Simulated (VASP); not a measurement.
Runs of VASP 6.6.1 on Y2Ge3. It takes space group P-6m2 (No. 187, hexagonal). The conventional cell has a = 4.392 Å, b = 4.392 Å, c = 7.107 Å, α = 90.00°, β = 90.00°, γ = 120.00°. Y (site symmetry 3m) has 9 Ge at 3.02 to 3.18 Å and 2 Y at 3.27 to 3.84 Å within 4.0 Å. Within 3.3 Å of Ge (site symmetry -6m2) lie 3 Ge at 2.54 Å and 6 Y at 3.18 Å. Ge (site symmetry -6m2) has 6 Y at 3.02 Å and 2 Ge at 3.55 Å within 4.0 Å. Ge (site symmetry -6m2) has 3 Ge at 2.54 Å and 6 Y at 3.18 Å within 3.3 Å. 

| task | level | U | cell | k mesh | cutoff (eV) | smearing | gap on the mesh (eV) | pressure (GPa) | largest force (eV/Å) |
| --- | --- | --- | --- | --- | --- | --- | --- | --- | --- |
| relaxation of cell and atoms | r2SCAN+D4 | - | relaxed | 7 × 7 × 4 | 550 | fermi-dirac 0.05 eV | none | 0.0 | 0.01 |
| single point | r2SCAN | - | as given | 7 × 7 × 4 | 520 | fermi-dirac 0.05 eV | none | (a) | 0.14 |
| single point | r2SCAN+U | Y d U = 2.0 eV | as given | 7 × 7 × 4 | 520 | fermi-dirac 0.05 eV | none | 1.9 | 0.19 |
| single point | r2SCAN+U | Y d U = 1.0 eV | as given | 7 × 7 × 4 | 520 | fermi-dirac 0.05 eV | none | 0.6 | 0.16 |
| single point | PBE | - | as given | 6 × 6 × 3 | 500 | gaussian 0.1 eV | none | -0.1 | 0.14 |

Alike in all rows: potentials or basis VASP PAW PBE potentials, release 64 (Y_sv, Ge_d); no spin polarisation.

Q: Fill in the values left out.

A: (a) -0.6.

Caveats: the PAW data sets were made with another functional, which shifts forces and pressure a little (at least some runs); U without spin polarisation on a metal has little footing (at least some runs); the U is typed as a test and isn't derived for this compound (at least some runs).

A k mesh can miss the band edges, and the runs leave out spin-orbit coupling on Ge, Y.

A gap of «none» marks levels without a gap at the run's occupations.

Wall time of the runs with 5 atoms in the input: PBE single point, 69 s; r2SCAN single point, 4.4 min; r2SCAN+U single point (2 runs), 4.7 to 4.8 min each; r2SCAN+D4 cell relaxation, 72 min. They ran on one MPI rank of various AMD EPYC and Intel Xeon processors. Launch command: `mpirun -np 1 vasp_std > vasp.out`. Each time covers all that its run computed. The hosts were shared, so the times are rough.
